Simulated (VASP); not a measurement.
Au:

```
Au
1.0
     2.90000    0.00000    0.00000
    -1.45000    2.51147    0.00000
     0.00000    0.00000    4.88000
Au
2
Direct
  0.33333 0.66667 0.75000
  0.66667 0.33333 0.25000
```

This isn't the form of Au at room conditions, which is fcc.

Base run:

| Property | Result |
| --- | --- |
| Program | VASP 6.6.1 |
| Functional | PBEsol |
| Potentials or basis | VASP PAW PBE potentials, release 64 (Au) |
| Cutoff | 500 eV |
| k mesh | 12 × 12 × 6 |
| Occupations | methfessel-paxton, width 0.1 eV |
| Spin | non-collinear spin, zero start, spin-orbit coupling |
| Starting moments | [[0.0, 0.0, 0.0], [0.0, 0.0, 0.0]] μB |

Its results: pressure -7.7 GPa.

Question: The run is repeated on the same cell with these changes: spin from non-collinear spin, zero start, spin-orbit coupling to no spin polarisation; further incar settings from ALGO = Normal; EDIFF = 1e-06; NBANDS = 34 to ALGO = Normal; EDIFF = 1e-06; NBANDS = 18. What comes out?

Answer: Pressure -6.4 GPa.

Caveats: the cell stands under tension; the PAW data sets were made with another functional, which shifts forces and pressure a little.

Wall times with 2 atoms in the input: PBEsol single point, 37 s; PBEsol single point with spin-orbit coupling, 3.7 min. They ran on one MPI rank of Intel Xeon (Emerald Rapids). Launch command of the longer: `mpirun -np 1 vasp_ncl > vasp.out`. The times give a sense of scale, and aren't a controlled comparison. The hosts were shared with other jobs, which can slow a run.
